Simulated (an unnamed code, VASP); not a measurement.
# InSb3: VASP beside the unnamed code

INCAR

```
SYSTEM = InSb3
ALGO = Normal ; EDIFF = 1E-6
ENCUT = 520 ; GGA = PE
ISIF = 2 ; ISMEAR = 0
LASPH = .True. ; LCHARG = .False.
LREAL = .False. ; LWAVE = .False.
NBANDS = 22 ; NELM = 60
PREC = Accurate ; SIGMA = 0.15
```

File KPOINTS:

```
k-points
0
Gamma
  12 12 12
  0 0 0
```

File POSCAR:

```
InSb3
1.0
    4.2888569280      0.0000000000      0.0000000000
    0.0000000000      4.2888569280      0.0000000000
    0.0000000000      0.0000000000      6.0644436962
In Sb
1 3
Direct
    0.0000000000      0.0000000000      0.0000000000
    0.5000000000      0.0000000000      0.5000000000
    0.0000000000      0.5000000000      0.5000000000
    0.5000000000      0.5000000000      0.0000000000
```

Input for the unnamed code:

```yaml
crystal:
  lattice:
    - [4.288856928, 0.0, 0.0]
    - [0.0, 4.288856928, 0.0]
    - [0.0, 0.0, 6.0644436962]
  atoms:
    - { symbol: In, position: [0.0, 0.0, 0.0] }
    - { symbol: Sb, position: [0.5, 0.0, 0.5] }
    - { symbol: Sb, position: [0.0, 0.5, 0.5] }
    - { symbol: Sb, position: [0.5, 0.5, 0.0] }
basis:
  ecutwfc: 420
kpoints:
  mp_grid: { grid: [12, 12, 12] }
hamiltonian:
  xc: pbe
scf:
  occupations: { method: gaussian, width: 0.15 }
output:
  forces: true
  stress: true
  eigenvalues: true
```

Alike in both runs: task single point; functional PBE; k mesh 12 × 12 × 12; occupations gaussian, width 0.15 eV; no spin polarisation.

```csv
,VASP,unnamed code
version,VASP 6.6.1,unnamed code
potentials or method,"VASP PAW PBE potentials, release 64 (In_d, Sb)","scalar-relativistic, plane waves, PAW"
plane-wave cutoff (eV),520,420
valence electrons in the cell,28,58
```

The unnamed code gave:

- gap on the k mesh at the Fermi level (eV): none
- pressure (GPa): 2.0
- traceless stress, the component that is largest in VASP (GPa): -3.31

Q: Estimate VASP's values.

A: gap on the k mesh at the Fermi level (eV): none; pressure (GPa): 2.0; traceless stress, the component that is largest in VASP (GPa): -3.33.

A gap of «none» marks a metal or a gap that the smearing closes. The functional is the same, so the differences come from potentials, cutoffs and numerics. VASP's potentials hold 28 valence electrons a cell and the unnamed code's 58, so a difference there can come from the potentials and not from the codes.

Spin-orbit coupling is off throughout.

Run times:

|  | VASP | unnamed code |
| --- | --- | --- |
| wall time | not given | 69 s |
| run on | 1 core | 1 thread |
| processor | Intel Xeon 6975P-C (Granite Rapids) | Intel Xeon at 2.5 GHz (Skylake/Cascade Lake) |
| launch command | `mpirun -np 1 vasp_std > vasp.out` | `dft run input.yaml --threads 1 --pin off --max-ram 2560MiB --backend cpu --events-out ev --progress --plain --runs-dir out` |

Each time is that of a single run on a shared host, so it is rough. A run may also have computed things that aren't shown. The unnamed code was a development build. These times show the scale of the cost.
